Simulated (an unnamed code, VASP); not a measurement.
## Two plane-wave programs on Mn

```
Mn
1.0
    -1.39751    1.39751    1.39751
     1.39751   -1.39751    1.39751
     1.39751    1.39751   -1.39751
Mn
1
Cartesian
  0.0000 0.0000 0.0000
```

Alike in both runs: task single point; functional PBE; k mesh 16 × 16 × 16; occupations fermi-dirac, width 0.05 eV; non-collinear spin, spin-orbit coupling.

|  | VASP | unnamed code |
| --- | --- | --- |
| version | VASP 6.6.1 | unnamed code |
| potentials or method | VASP PAW PBE potentials, release 64 (Mn_pv) | plane waves (420 eV) with PAW, fully relativistic with spin-orbit coupling |
| plane-wave cutoff (eV) | 520 | 420 |
| valence electrons in the cell | 13 | 15 |

```tsv
	VASP	unnamed code	unnamed code less VASP
net moment per atom (μB)	0.88	0.87	-0.010
```

The functional is the same, so the differences come from potentials, cutoffs and numerics. VASP's potentials hold 13 valence electrons a cell and the unnamed code's 15, so a difference there can come from the potentials and not from the codes.

How long it took:

|  | VASP | unnamed code |
| --- | --- | --- |
| wall time | not given | 50 s |
| run on | 1 core | 1 thread |
| processor | Intel Xeon 8259CL | Intel Xeon Platinum 8259CL (Skylake/Cascade Lake) |
| launch command | `mpirun -np 1 vasp_ncl > vasp.out` | `dft run input.yaml --threads 1 --pin off --max-ram 3584MiB --backend cpu --events-out ev --progress --plain --runs-dir out` |

Each time is that of a single run on a shared host, so it is rough. A time includes anything else that the run computed. The unnamed code was a development build. These times show the scale of the cost.
